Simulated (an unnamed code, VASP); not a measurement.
# Two plane-wave programs on W12O

File INCAR:

```
PREC = Accurate ; ENCUT = 520
EDIFF = 1E-6 ; ISMEAR = 0
SIGMA = 0.1 ; LREAL = False
LASPH = True ; NELM = 60
ALGO = Normal ; ISIF = 2
LWAVE = False ; LCHARG = True
LDIPOL = True ; IDIPOL = 3
DIPOL = 0.5 0.5 0.306 ; GGA = PE
LELF = True ; LVHAR = True
LVACPOTAV = True ; NBANDS = 99
```

File KPOINTS:

```
Automatic mesh
0
Gamma
  5 5 1
```

File POSCAR:

```
W12O
1.0
    5.5140853207      0.0000000000      0.0000000000
   -1.8380284402      5.1987294965      0.0000000000
    0.0000000000      0.0000000000     21.3560050645
W O
12 1
Direct
    0.2500000000      0.2500000000      0.1873009483
    0.2500000000      0.7500000000      0.1873009483
    0.7500000000      0.2500000000      0.1873009483
    0.7500000000      0.7500000000      0.1873009483
    0.0000000000      0.0000000000      0.2892877541
    0.0000000000      0.5000000000      0.2892877541
    0.5000000000      0.0000000000      0.2892877541
    0.5000000000      0.5000000000      0.2892877541
    0.2500000000      0.2500000000      0.3912719181
    0.2500000000      0.7500000000      0.3912719181
    0.7500000000      0.2500000000      0.3912719181
    0.7500000000      0.7500000000      0.3912719181
    0.3333333333      0.3333333333      0.5050572442
```

Input for the unnamed code:

```yaml
crystal:
  lattice:
    - [5.5140853207, 0.0, 0.0]
    - [-1.8380284402, 5.1987294965, 0.0]
    - [0.0, 0.0, 21.3560050645]
  atoms:
    - { symbol: W, position: [0.25, 0.25, 0.1873009483] }
    - { symbol: W, position: [0.25, 0.75, 0.1873009483] }
    - { symbol: W, position: [0.75, 0.25, 0.1873009483] }
    - { symbol: W, position: [0.75, 0.75, 0.1873009483] }
    - { symbol: W, position: [0.0, 0.0, 0.2892877541] }
    - { symbol: W, position: [0.0, 0.5, 0.2892877541] }
    - { symbol: W, position: [0.5, 0.0, 0.2892877541] }
    - { symbol: W, position: [0.5, 0.5, 0.2892877541] }
    - { symbol: W, position: [0.25, 0.25, 0.3912719181] }
    - { symbol: W, position: [0.25, 0.75, 0.3912719181] }
    - { symbol: W, position: [0.75, 0.25, 0.3912719181] }
    - { symbol: W, position: [0.75, 0.75, 0.3912719181] }
    - { symbol: O, position: [0.3333333333, 0.3333333333, 0.5050572442] }
basis:
  ecutwfc: 420
kpoints:
  mp_grid: { grid: [5, 5, 1] }
hamiltonian:
  xc: pbe
scf:
  occupations: { method: gaussian, width: 0.1 }
output:
  forces: true
  eigenvalues: true
efield:
  axis: 3
  dipole_correction: true
  ramp_width: 0.04
```

Alike in both runs: task single point; functional PBE; k mesh 5 × 5 × 1; occupations gaussian, width 0.1 eV; no spin polarisation.

```csv
,VASP,unnamed code
version,VASP 6.6.1,unnamed code
potentials or method,"VASP PAW PBE potentials, release 64 (W_sv, O)","scalar-relativistic, plane waves, PAW"
plane-wave cutoff (eV),520,420
valence electrons in the cell,174,174
```

|  | VASP | unnamed code | unnamed code less VASP |
| --- | --- | --- | --- |
| gap on the k mesh at the Fermi level (eV) | none | none | - |
| rms of the force components (eV/Å) | 1.099 | 1.099 | 0.0000 |
| work function, face that differs most (eV) | 7.13 | 7.12 | -0.001 |

Atom by atom the forces differ by 0.014 eV/Å (rms over components). A gap of «none» marks a metal or a gap that the smearing closes. The functional is the same, so the differences come from potentials, cutoffs and numerics.

Spin-orbit coupling is off throughout.

How long it took:

|  | unnamed code | VASP |
| --- | --- | --- |
| wall time | 13 s | not given |
| run on | 4 threads | 1 core |
| processor | Intel Xeon Platinum 8488C (Sapphire Rapids) | Intel Xeon Platinum 8175M (Skylake/Cascade Lake) |
| launch command | `dft run input.yaml --threads 4 --pin off --max-ram 12288MiB --backend cpu --events-out ev --progress --plain --runs-dir out` | `mpirun -np 1 vasp_std > vasp.out` |

Each run was timed once on a shared host, so it is rough. A run may also have computed things that aren't shown. The unnamed code was a development build. These times show the scale of the cost.
